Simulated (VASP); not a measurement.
H8C5O6: single point with r2SCAN+D3(BJ)

H8C5O6:

```
C H O
1.0
     7.45544    0.00000    0.00000
     0.00000    7.45544    0.00000
     0.00000    0.00000    7.45544
C H O
10 16 12
Direct
  0.47758 0.01900 0.80455
  0.38717 0.05043 0.67437
  0.73817 0.27879 0.10489
  0.60978 0.30598 0.19869
  0.82453 0.81764 0.46334
  0.45732 0.58269 0.76385
  0.01823 0.86982 0.94209
  0.15890 0.39480 0.27962
  0.91798 0.36000 0.67753
  0.38911 0.81908 0.23707
  0.30289 0.08202 0.56276
  0.55228 0.99004 0.92369
  0.49531 0.32516 0.28302
  0.85234 0.25080 0.02291
  0.74917 0.57596 0.43720
  0.76905 0.95448 0.46101
  0.44304 0.35392 0.87274
  0.38165 0.66899 0.67096
  0.04418 0.63548 0.03440
  0.00417 0.94018 0.81411
  0.04230 0.61406 0.35271
  0.16628 0.30469 0.16260
  0.79249 0.25323 0.47819
  0.95346 0.49375 0.72626
  0.51880 0.66890 0.07527
  0.27090 0.81361 0.32418
  0.70028 0.69913 0.42469
  0.98207 0.78282 0.49166
  0.36801 0.43363 0.79991
  0.60393 0.61964 0.82476
  0.03697 0.69452 0.91624
  0.01343 0.94146 0.08812
  0.05016 0.53304 0.24648
  0.23590 0.37147 0.42012
  0.81844 0.37178 0.52649
  0.95895 0.21999 0.74589
  0.41283 0.66364 0.15266
  0.48521 0.94811 0.22262
```

- Program: VASP 6.6.1
- Task: single point
- Functional: r2SCAN
- Dispersion: D3(BJ)
- Potentials or basis: VASP PAW PBE potentials, release 64 (C, H, O)
- Cutoff: 520 eV
- k mesh: 1 × 1 × 1
- Occupations: fermi-dirac, width 0.05 eV
- Spin: no spin polarisation

```json
{"Pressure": "0.6 GPa", "Largest force": "0.660 eV/Å", "Band gap on the k mesh": "5.11 eV", "Dispersion energy per atom": "-0.028 eV"}
```

Forces on the atoms (eV/Å):
```
C   -0.010  0.025 -0.034
C   -0.022 -0.098  0.061
C    0.069  0.049  0.011
C   -0.079 -0.006  0.000
C   -0.376  0.447 -0.306
C   -0.298 -0.022 -0.295
C   -0.212  0.056 -0.465
C   -0.232 -0.084 -0.491
C    0.049  0.525 -0.029
C   -0.324 -0.215  0.330
H    0.140  0.071  0.061
H   -0.037  0.052 -0.082
H    0.065 -0.031 -0.018
H   -0.071 -0.034  0.006
H   -0.112  0.048  0.034
H    0.072 -0.164  0.100
H   -0.025 -0.079 -0.006
H    0.017 -0.001  0.142
H    0.017 -0.063  0.007
H    0.085  0.027  0.028
H   -0.061  0.165  0.102
H    0.056  0.013  0.059
H   -0.105 -0.037 -0.114
H   -0.030 -0.008 -0.009
H    0.109 -0.038 -0.039
H   -0.056  0.008 -0.023
O    0.015 -0.255  0.055
O    0.414 -0.127  0.121
O   -0.098 -0.050 -0.002
O    0.374  0.148  0.174
O    0.107 -0.220  0.111
O    0.055  0.160  0.366
O    0.046 -0.019 -0.090
O    0.194 -0.107  0.318
O   -0.030  0.029 -0.057
O    0.090 -0.410  0.188
O   -0.071 -0.195 -0.109
O    0.274  0.437 -0.105
```

Stress tensor (GPa, compression positive):
```
 0.26  0.19  0.37
 0.19  1.23 -0.37
 0.37 -0.37  0.41
```

Levels at points of the mesh, in eV from the valence-band top:
| k point | band 62 | band 63 | band 64 | band 65 | band 66 | band 67 |
| --- | --- | --- | --- | --- | --- | --- |
| (0.00, 0.00, 0.00) | -0.26 | -0.17 | 0.00 | 5.11 | 5.15 | 5.31 |

Wall time 2.7 min on 1 thread of Intel(R) Xeon(R) Platinum 8488C (Sapphire Rapids), on a shared host, peak memory 0.47 GiB.

Caveat: the k points lie up to 0.84 Å⁻¹ apart; the PAW data sets were made with another functional, which shifts forces and pressure a little.
